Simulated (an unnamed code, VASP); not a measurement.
**One calculation of C, two programs**

INCAR

```
PREC = Accurate
ENCUT = 520
EDIFF = 1E-7
ISMEAR = 0
SIGMA = 0.15
LREAL = F
LASPH = T
NELM = 80
ALGO = Normal
ISIF = 2
LWAVE = F
LCHARG = F
GGA = PE
IVDW = 12
NBANDS = 16
```

Contents of KPOINTS:

```
Automatic mesh
0
Gamma
  22 22 8
```

The input POSCAR:

```
C
1.0
    1.2327689981     -2.0381095414      0.0000000000
    1.2327689981      2.0381095414      0.0000000000
    0.0000000000      0.0000000000      6.7989836842
C
4
Direct
    0.0833101797      0.9166898203      0.7500000000
    0.5833101797      0.4166898203      0.2500000000
    0.9166898203      0.0833101797      0.2500000000
    0.4166898203      0.5833101797      0.7500000000
```

Input for the unnamed code:

```yaml
crystal:
  lattice:
    - [1.2327689981, -2.0381095414, 0.0]
    - [1.2327689981, 2.0381095414, 0.0]
    - [0.0, 0.0, 6.7989836842]
  atoms:
    - { symbol: C, position: [0.0833101797, 0.9166898203, 0.75] }
    - { symbol: C, position: [0.5833101797, 0.4166898203, 0.25] }
    - { symbol: C, position: [0.9166898203, 0.0833101797, 0.25] }
    - { symbol: C, position: [0.4166898203, 0.5833101797, 0.75] }
basis:
  ecutwfc: 420
kpoints:
  mp_grid: { grid: [22, 22, 8] }
hamiltonian:
  xc: pbe
  dispersion: d3bj
scf:
  occupations: { method: gaussian, width: 0.15 }
output:
  forces: true
  stress: true
  eigenvalues: true
```

Change from the starting cell: strain -0.0450 x Voigt [0, 1, 0, 0, 0, 0], atoms carried along.

Alike in both runs: task single point; functional PBE; dispersion D3(BJ); k mesh 22 × 22 × 8; occupations gaussian, width 0.15 eV; no spin polarisation.

|  | VASP | unnamed code |
| --- | --- | --- |
| version | VASP 6.6.1 | unnamed code |
| potentials or method | VASP PAW PBE potentials, release 64 (C) | scalar-relativistic, plane waves, PAW |
| plane-wave cutoff (eV) | 520 | 420 |
| valence electrons in the cell | 16 | 16 |

VASP gave:

- gap on the k mesh at the Fermi level (eV): none
- pressure (GPa): 23.4
- traceless stress, the component that is largest in VASP (GPa): 35.81
- rms of the force components (eV/Å): 0.518

What did the unnamed code give for the same quantities?

gap on the k mesh at the Fermi level (eV): none; pressure (GPa): 22.9; traceless stress, the component that is largest in VASP (GPa): 35.49; rms of the force components (eV/Å): 0.515.

Atom by atom the forces differ by 0.003 eV/Å (rms over components). A gap of «none» marks a metal or a gap that the smearing closes.

Time and hardware:

|  | unnamed code | VASP |
| --- | --- | --- |
| wall time | 7.8 s | not given |
| run on | 1 thread | 1 core |
| processor | AMD EPYC 9R45 (Zen 5) | AMD EPYC 7R13 |
| launch command | `dft run input.yaml --threads 1 --pin off --max-ram 2560MiB --backend cpu --events-out ev --progress --plain --runs-dir out` | `mpirun -np 1 vasp_std > vasp.out` |

Each time is that of a single run on a shared host, so it is rough. A run may also have computed things that aren't shown. The unnamed code was a development build.
